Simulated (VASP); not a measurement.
Input of a VASP 6.6.1 run:

Contents of INCAR:

```
  PREC = Accurate
  ENCUT = 520
  EDIFF = 1E-8
  ISMEAR = -1
  SIGMA = 0.15
  LREAL = F
  LASPH = T
  NELM = 80
  ALGO = Normal
  ISIF = 2
  LWAVE = F
  LCHARG = F
  GGA = PS
  IBRION = 8
  NSW = 1
```

KPOINTS

```
Automatic mesh
0
Gamma
  16 16 8
```

File POSCAR:

```
FeSi2
1.0
    2.6639925089      0.0000000000      0.0000000000
    0.0000000000      2.6639925089      0.0000000000
    0.0000000000      0.0000000000      5.0868339953
Fe Si
1 2
Direct
    0.0000000000      0.0000000000      0.0000000000
    0.5000000000      0.5000000000      0.2721139969
    0.5000000000      0.5000000000      0.7278860031
```

Potentials or basis: VASP PAW PBE potentials, release 64 (Fe, Si).

The run is started by

```console
$ cat potpaw_PBE.64/Fe/POTCAR potpaw_PBE.64/Si/POTCAR > POTCAR
$ mpirun -np 1 vasp_std > vasp.out
```

Task: What does it give for the highest phonon frequency at Γ?

Result: 567 cm⁻¹.

Phonon frequencies in cm⁻¹ (negative: imaginary):
```
              q point                    frequencies
(0.000, 0.000, 0.000)  0 0 0 234 234 305 305 374 567
```

Caveat: the cell stands under pressure or tension, which shifts response properties; the run has no spin polarisation. Spin polarisation is off, so any magnetic state and its effect on volume and gap are missing.

Time and hardware: the PBEsol phonon run behind this needed 8.5 min (wall time) on one MPI rank of Intel Xeon Platinum 8488C (Sapphire Rapids). The host was shared with other jobs.
